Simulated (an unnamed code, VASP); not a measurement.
One calculation of MgZn5O6, two programs

```
CELL_PARAMETERS angstrom
3.27087 0.00000 0.00000
0.00000 3.27087 0.00000
0.00000 0.00000 13.78516
ATOMIC_POSITIONS crystal
Mg 0.00000 0.00000 0.50000
Zn 0.00000 0.00000 0.83290
Zn 0.50000 0.50000 0.00000
Zn 0.00000 0.00000 0.16710
Zn 0.50000 0.50000 0.33431
Zn 0.50000 0.50000 0.66569
O 0.50000 0.00000 0.08355
O 0.00000 0.50000 0.25062
O 0.50000 0.00000 0.41839
O 0.00000 0.50000 0.58161
O 0.50000 0.00000 0.74938
O 0.00000 0.50000 0.91645
```

Alike in both runs: functional PBE; k mesh 8 × 8 × 2; no spin polarisation.

The unnamed code relaxed the structure, and its values are those at the end. VASP's run is a single point on that final structure, the one shown.

```csv
,VASP,unnamed code
version,VASP 6.6.1,unnamed code
potentials or method,"VASP PAW PBE potentials, release 64 (Mg, Zn, O)","scalar-relativistic, plane waves, PAW"
plane-wave cutoff (eV),520,420
occupations,"gaussian, width 0.01 eV",fixed
valence electrons in the cell,98,106
```

```csv
,VASP,unnamed code,unnamed code less VASP
gap on the k mesh at the Fermi level (eV),0.95,0.96,+0.015
least direct gap on the mesh (eV),0.95,0.96,+0.015
pressure (GPa),0.6,0.0,-0.62
rms of the force components (eV/Å),0.018,0.000,-0.0178
```

VASP's potentials hold 98 valence electrons a cell and the unnamed code's 106, so a difference there can come from the potentials and not from the codes.

How long it took:

- unnamed code: 13 s of wall time on 4 threads of an Intel Xeon 6975P-C (Granite Rapids), started by `dft run input.yaml --threads 4 --pin off --max-ram 8192MiB --backend cpu --events-out ev --progress --plain --runs-dir out`.

Each time is that of a single run on a host shared with other jobs, which can slow it. The unnamed code's time covers its whole relaxation, of 2 steps. The unnamed code was a development build. These times show the scale of the cost.
